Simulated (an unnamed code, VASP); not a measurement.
# Two plane-wave programs on TaC

INCAR

```
SYSTEM = TaC
ALGO     = Normal         ! electronic algorithm
EDIFF    = 1E-7           ! SCF threshold, eV
EDIFFG   = -0.01          ! ionic threshold
ENCUT    = 600            ! plane-wave cutoff, eV
GGA      = RP             ! functional
GGA_COMPAT= .FALSE.      
IBRION   = 2              ! ionic algorithm
ISIF     = 3              ! what is computed and relaxed
ISMEAR   = -1             ! smearing method
IVDW     = 13             ! dispersion correction
LASPH    = .TRUE.         ! aspherical terms in the spheres
LCHARG   = .FALSE.        ! write CHGCAR
LREAL    = .FALSE.        ! projectors in reciprocal space
LWAVE    = .FALSE.        ! write WAVECAR
NELM     = 120            ! most SCF steps
NELMIN   = 4            
NSW      = 60             ! ionic steps
PREC     = Accurate       ! precision mode
SIGMA    = 0.05           ! smearing width, eV
```

File KPOINTS:

```
k-points
0
G
  10 10 10
  0 0 0
```

File POSCAR:

```
TaC
1.0
    0.0000000000      2.2230000000      2.2230000000
    2.2230000000      0.0000000000      2.2230000000
    2.2230000000      2.2230000000      0.0000000000
Ta C
1 1
Direct
    0.0000000000      0.0000000000      0.0000000000
    0.5000000000      0.5000000000      0.5000000000
```

input.yaml

```yaml
crystal:
  lattice:
    - [0.0, 2.223, 2.223]
    - [2.223, 0.0, 2.223]
    - [2.223, 2.223, 0.0]
  atoms:
    - { symbol: Ta, position: [0.0, 0.0, 0.0] }
    - { symbol: C, position: [0.5, 0.5, 0.5] }
hamiltonian:
  xc: rpbe
  pseudopotentials: { kind: paw }
  dispersion: d4
kpoints:
  mp_grid: { grid: [10, 10, 10] }
scf:
  occupations: { method: fermi_dirac, width: 0.05 }
output:
  forces: true
  stress: true
relax:
  f_tol: 0.01
  max_steps: 40
  cell: { stress_tol: 0.05 }
```

Alike in both runs: task relaxation of cell and atoms; functional RPBE; dispersion D4; k mesh 10 × 10 × 10; occupations fermi-dirac, width 0.05 eV; no spin polarisation.

```csv
,VASP,unnamed code
version,VASP 6.6.1,unnamed code
potentials or method,"VASP PAW PBE potentials, release 64 (Ta_pv, C)",unnamed-code PAW
plane-wave cutoff (eV),600,420
valence electrons in the cell,15,17
```

```csv
,VASP,unnamed code,unnamed code less VASP
relaxed volume (Å³/atom),11.07,11.05,-0.018
relaxed length of the cell vector where the two differ most in proportion (Å),3.151,3.150,-0.0017
```

VASP's potentials were made for PBE, not for RPBE. VASP's potentials hold 15 valence electrons a cell and the unnamed code's 17, so a difference there can come from the potentials and not from the codes.

Spin-orbit coupling is off throughout. Noted on the unnamed code's run: the plane-wave basis is chosen anew once the cell has moved, so the energies of steps on either side of that aren't comparable.

How long it took:

- unnamed code: 2.7 s of wall time on 2 threads of an Arm Neoverse V2, started by `dft run input.yaml --threads 2 --pin off --max-ram 5632MiB --backend cpu --events-out ev --progress --plain --runs-dir out`.

Each time is that of a single run on a host shared with other jobs, which can slow it. The unnamed code's time covers its whole relaxation, of 4 steps. The unnamed code was a development build.
